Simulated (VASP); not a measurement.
# Te (P3_121) in VASP: a series of runs, part 2 of 2

VASP 6.6.1. Earlier steps stand in the parts before.

**3. Vibrations by perturbation theory, PBEsol**

The input, INCAR:

```
PREC = Accurate
ENCUT = 520
EDIFF = 1E-8
ISMEAR = -1
SIGMA = 0.05
LREAL = F
LASPH = T
NELM = 100
ALGO = Normal
ISIF = 2
LWAVE = F
LCHARG = T
GGA = PS
NBANDS = 16
IBRION = 8
NSW = 1
```

The input, KPOINTS:

```
Automatic mesh
0
Gamma
  7 7 5
```

The input, POSCAR:

```
Te
1.0
    4.4540000000      0.0000000000      0.0000000000
   -2.2270000000      3.8572771485      0.0000000000
    0.0000000000      0.0000000000      5.9240000000
Te
3
Direct
    0.7310000000      0.7310000000      0.0000000000
    0.0000000000      0.2690000000      0.6666666667
    0.2690000000      0.0000000000      0.3333333333
```

Potentials or basis: VASP PAW PBE potentials, release 64 (Te).

Started as:

```console
> cat potpaw_PBE.64/Te/POTCAR > POTCAR
> mpirun -np 1 vasp_std > vasp.out
```

OUTCAR:

```text
PREC = Accurate
   ENCUT = 520
   EDIFF = 1E-8
   ISMEAR = -1
   LREAL = F
   LASPH = T
   NELM = 100
   ISIF = 2
   GGA = PS
   IBRION = 8
   NSW = 1

 ion  position               nearest neighbor table
   1  0.731  0.731  0.000-   3 2.86   2 2.86   3 3.47   2 3.47   2 3.47   3 3.47
   2  0.000  0.269  0.667-   1 2.86   3 2.86   1 3.47   1 3.47   3 3.47   3 3.47
   3  0.269  0.000  0.333-   1 2.86   2 2.86   1 3.47   1 3.47   2 3.47   2 3.47

  LATTYP: Found a hexagonal cell.
 ALAT       =     4.4540000000
 C/A-ratio  =     1.3300404131

  Lattice vectors:

 A1 = (   4.4540000000,   0.0000000000,   0.0000000000)
 A2 = (  -2.2270000000,   3.8572771485,   0.0000000000)
 A3 = (   0.0000000000,   0.0000000000,   5.9240000000)

Analysis of symmetry for initial positions (statically):
=====================================================================
 Subroutine PRICEL returns:
 Original cell was already a primitive cell.

 Routine SETGRP: Setting up the symmetry group for a
 hexagonal supercell.

 Subroutine GETGRP returns: Found  6 space group operations
 (whereof  2 operations were pure point group operations)
 out of a pool of 24 trial point group operations.

The static configuration has the point symmetry C_2 .
 The point group associated with its full space group is D_3 .

Analysis of symmetry for dynamics (positions and initial velocities):
=====================================================================
 Subroutine PRICEL returns:
 Original cell was already a primitive cell.

 Routine SETGRP: Setting up the symmetry group for a
 hexagonal supercell.

 Subroutine GETGRP returns: Found  6 space group operations
 (whereof  2 operations were pure point group operations)
 out of a pool of 24 trial point group operations.

The dynamic configuration has the point symmetry C_2 .
 The point group associated with its full space group is D_3 .

 Subroutine INISYM returns: Found  6 space group operations
 (whereof  2 operations are pure point group operations),
 and found     1 'primitive' translations

----------------------------------------------------------------------------------------

                                     Primitive cell

  volume of cell :     101.7762

  direct lattice vectors                    reciprocal lattice vectors
     4.454000000  0.000000000  0.000000000     0.224517288  0.129625117  0.000000000
    -2.227000000  3.857277149  0.000000000     0.000000000  0.259250233  0.000000000
     0.000000000  0.000000000  5.924000000     0.000000000  0.000000000  0.168804862

[... 597 lines left out ...]

 [... further k-points ...]

------------------------ aborting loop because EDIFF is reached ----------------------------------------

  FORCE on cell =-STRESS in cart. coord.  units (eV):
  Direction    XX          YY          ZZ          XY          YZ          ZX
  --------------------------------------------------------------------------------------
  -------------------------------------------------------------------------------------
  Total       -0.6163191     -0.6163191     -0.4296622     -0.0000000      0.0000000      0.0000000
  in kB       -9.7021970     -9.7021970     -6.7638128     -0.0000000      0.0000000      0.0000000
  external PRESSURE =      -8.7227356 kB  Pullay stress =       0.0000000 kB

 VOLUME and BASIS-vectors are now :
 -----------------------------------------------------------------------------
  energy-cutoff  :      520.00
  volume of cell :      101.78
      direct lattice vectors                 reciprocal lattice vectors
     4.454000000  0.000000000  0.000000000     0.224517288  0.129625117  0.000000000
    -2.227000000  3.857277149  0.000000000     0.000000000  0.259250233  0.000000000
     0.000000000  0.000000000  5.924000000     0.000000000  0.000000000  0.168804862

 POSITION                                       TOTAL-FORCE (eV/Angst)
 -----------------------------------------------------------------------------------
      1.62794      2.81967      0.00000        -0.063006     -0.109130      0.000000
     -0.59906      1.03761      3.94933        -0.063006      0.109130      0.000000
      1.19813      0.00000      1.97467         0.126013     -0.000000     -0.000000
 -----------------------------------------------------------------------------------
    total drift:                               -0.000000     -0.000000      0.000000

  FREE ENERGIE OF THE ION-ELECTRON SYSTEM (eV)
  ---------------------------------------------------
  free  energy   TOTEN  =       -10.5463336552 eV

  energy  without entropy=      -10.5462151756  energy(sigma->0) =      -10.54627442

[... ionic steps 2 to 3 ...]

--------------------------------------- Ionic step        4  -------------------------------------------

------------------------ aborting loop because EDIFF is reached ----------------------------------------

[... ionic steps 5 to 5 ...]

--------------------------------------- Ionic step        6  -------------------------------------------

 Free energy of the ion-electron system (eV)
  ---------------------------------------------------
  ---------------------------------------------------
  free energy    TOTEN  =        -0.05389043 eV

  energy without entropy =       -0.05389043

------------------------ aborting loop because EDIFF is reached ----------------------------------------

 INTERNAL STRAIN TENSOR  FOR ION    1  DIRECTION 3   (eV/Angst):
 -----------------------------------------------------------------------------
     2.49780  1.47509  3.28939
     1.39668 -2.50226  5.70337
     3.25212  5.63900 -0.00247

 INTERNAL STRAIN TENSOR FOR ION    3 for displacements in x,y,z  (eV/Angst):
          X           Y           Z          XY          YZ          ZX
  --------------------------------------------------------------------------------
  x    -7.29535    -2.33596    -6.19938     0.00000    -3.53985    -0.00000
  y     0.00000    -0.00000    -0.00000    -2.33259     0.00000    -3.33402
  z     0.00000     0.00000     0.00000    -2.92224     0.00000    -6.58396

 SECOND DERIVATIVES (NOT SYMMETRIZED)
 ------------------------------------
               1X          1Y          1Z          2X          2Y          2Z          3X          3Y          3Z
  1X    -2.682600   -0.383814   -0.706073    1.009156    0.206870    0.001444    1.673444    0.176944    0.704628
  1Y    -0.383814   -3.125790    0.407651   -0.206583    1.895039   -0.812801    0.590396    1.230751    0.405150
  1Z    -0.706666    0.407994   -5.296790   -0.000564   -0.816965    2.648395    0.707231    0.408972    2.648395
  2X     1.009156   -0.206870   -0.001444   -2.682600    0.383814    0.706073    1.673444   -0.176944   -0.704628
  2Y     0.206583    1.895039   -0.812801    0.383814   -3.125790    0.407651   -0.590396    1.230751    0.405150
  2Z     0.000564   -0.816965    2.648395    0.706666    0.407994   -5.296790   -0.707231    0.408972    2.648395
  3X     1.673692    0.590253    0.703184    1.673692   -0.590253   -0.703184   -3.347385    0.000000    0.000000
  3Y     0.176801    1.230502    0.407651   -0.176801    1.230502    0.407651    0.000000   -2.461005   -0.815303
  3Z     0.707795    0.407994    2.648395   -0.707795    0.407994    2.648395   -0.000000   -0.815988   -5.296790

 Eigenvectors and eigenvalues of the dynamical matrix
 ----------------------------------------------------

   1 f  =    4.057538 THz    25.494265 2PiTHz  135.344907 cm-1    16.780622 meV
             X         Y         Z           dx          dy          dz
      1.627937  2.819670  0.000000     0.118554   -0.165183    0.696218
     -0.599063  1.037608  3.949333     0.083924    0.185156   -0.621042
      1.198126  0.000000  1.974667    -0.202163   -0.020004   -0.075176
[... 43 lines left out ...]
   9 f/i=    0.000983 THz     0.006177 2PiTHz    0.032795 cm-1     0.004066 meV
             X         Y         Z           dx          dy          dz
      1.627937  2.819670  0.000000     0.577147    0.016926   -0.000181
     -0.599063  1.037608  3.949333     0.577153    0.017101    0.000187
      1.198126  0.000000  1.974667     0.576999    0.017018   -0.000006

--------------------------------------------------------------------------------------------------------

 ELASTIC MODULI CONTR FROM IONIC RELAXATION (kBar)
 Direction    XX          YY          ZZ          XY          YZ          ZX
 --------------------------------------------------------------------------------
 XX        -261.5300   -100.9166   -233.2955      0.0000   -122.6239      0.0000
 YY        -100.9166   -261.5300   -233.2955     -0.0000    122.6239     -0.0000
 ZZ        -233.2955   -233.2955   -300.3300     -0.0000      0.0000      0.0000
 XY          -0.0000     -0.0000     -0.0000    -80.8939      0.0000   -117.7523
 YZ        -122.6239    122.6239      0.0000     -0.0000   -206.3015      0.0000
 ZX          -0.0000     -0.0000     -0.0000   -117.7523      0.0000   -196.4968
 --------------------------------------------------------------------------------
```

OSZICAR:

```text
N       E                     dE             d eps       ncg     rms          rms(c)
DAV:   1     0.716159249114E+02    0.71616E+02   -0.64459E+03  1024   0.896E+02
DAV:   2    -0.582035575938E+01   -0.77436E+02   -0.73558E+02  1360   0.134E+02
DAV:   3    -0.104974763769E+02   -0.46771E+01   -0.46520E+01  1240   0.372E+01
DAV:   4    -0.105805326803E+02   -0.83056E-01   -0.83049E-01  1552   0.569E+00
[... 39 lines left out ...]
RMM:   7    -0.538896941256E-01   -0.72349E-06    0.44900E-08  6981   0.101E-03    0.622E-04
RMM:   8    -0.538901657973E-01   -0.47167E-06   -0.80217E-08  7151   0.311E-04    0.194E-04
RMM:   9    -0.538903748899E-01   -0.20909E-06    0.31746E-08  7048   0.115E-04    0.335E-05
RMM:  10    -0.538904282658E-01   -0.53376E-07   -0.12717E-08  7319   0.352E-05    0.844E-06
RMM:  11    -0.538904343578E-01   -0.60920E-08   -0.14131E-10  7315   0.108E-05    0.417E-06
 Linear response finished
```

stdout:

```text
POSCAR found type information on POSCAR Te
 POSCAR found :  1 types and       3 ions
 scaLAPACK will be used
 -----------------------------------------------------------------------------
|                                                                             |
|                                                                             |
|     You enforced a specific xc type in the INCAR file but a different       |
|     I HOPE YOU KNOW WHAT YOU ARE DOING!                                     |
|                                                                             |
 -----------------------------------------------------------------------------

 LDA part: xc-table for (Slater+PW92), standard interpolation
 POSCAR, INCAR and KPOINTS ok, starting setup
 FFT: planning ... GRIDC
 FFT: planning ... GRID_SOFT
 FFT: planning ... GRID
 WAVECAR not read
 entering main loop
 Linear response reoptimize wavefunctions to high precision
 Linear response DOF=           2
 Linear response progress:
 first order change of Fermi-energy   0.17955E+00
 force on displaced ion       1 direction 1 :  -2.683  -0.384  -0.706
 Linear response progress:
 first order change of Fermi-energy  -0.49015E-04
 force on displaced ion       1 direction 3 :  -0.705   0.412  -5.297
 Linear response finished
```

Run time: 5.1 min. Hardware: 1 thread of Intel Xeon Platinum 8559C (Emerald Rapids), shared host; peak memory 0.54 GiB.

What came out:

```yaml
Highest_phonon_frequency_at_Γ: 135 cm⁻¹
```

Phonon frequencies in cm⁻¹ (negative: imaginary):
| q point | frequencies |
| --- | --- |
| (0.000, 0.000, 0.000) | 0 0 0 84 84 85 113 135 135 |

Caveat: the PAW data sets were made with another functional, which shifts forces and pressure a little; spin-orbit coupling is left out, which moves the levels of the heavy elements.

**4. Elastic constants, PBEsol**

The input, INCAR:

```
SYSTEM = Te
ALGO = Normal
EDIFF = 1E-8
ENCUT = 600
GGA = PS
IBRION = 6
ISIF = 3
ISMEAR = -1
LASPH = .True.
LCHARG = .True.
LREAL = .False.
LWAVE = .False.
NBANDS = 16
NELM = 100
NFREE = 2
NSW = 1
POTIM = 0.015
PREC = Accurate
SIGMA = 0.05
```

The input, KPOINTS:

```
k-points
0
Gamma
  5 5 4
  0 0 0
```

POSCAR is that of step 3.

Started as:

```console
> cat potpaw_PBE.64/Te/POTCAR > POTCAR
> mpirun -np 1 vasp_std > vasp.out
```

Run time: 8.7 min. Hardware: 1 thread of Intel Xeon Platinum 8559C (Emerald Rapids), shared host; peak memory 0.36 GiB.

The run converged. Its results:

```yaml
Voigt_bulk_modulus: 27 GPa
Highest_phonon_frequency_at_Γ: 136 cm⁻¹
```

Phonon frequencies in cm⁻¹ (negative: imaginary):
```csv
q point,frequencies
"(0.000, 0.000, 0.000)",0 0 0 84 85 85 116 136 136
```

Elastic tensor in Voigt notation (GPa, in the Cartesian axes of the cell as first typed):
```
 33   8  23  12   0   0
  8  33  23 -12   0   0
 23  23  68   0   0   0
 12 -12   0  32   0   0
  0   0   0   0  32  12
  0   0   0   0  12  13
```

Clamped-ion elastic tensor (GPa):
```
 59  18  46  24   0   0
 18  59  46 -24   0   0
 46  46  97   0   0   0
 24 -24   0  52   0   0
  0   0   0   0  52  24
  0   0   0   0  24  21
```

Pressure term: the cell is under a tension of 0.85 GPa (a pressure of −0.85 GPa), the mean of the first three numbers on the first "in kB" line of OUTCAR. That line isn't among those quoted here. By convention, VASP's IBRION = 6 tables give the curvature of the energy in logarithmic strain, while the moduli and stability follow from the slopes of stress against strain. In a stressed cell the two differ by the pressure in the nine constants of the upper-left block (C11, C12, …, C33). So 0.85 GPa was taken from those nine, and the others, such as C44, are unchanged. That makes C11 33 GPa in place of 34, and the Voigt bulk modulus 27 GPa in place of 28.

Caveat: the PAW data sets were made with another functional, which shifts forces and pressure a little; spin-orbit coupling is left out, which moves the levels of the heavy elements.
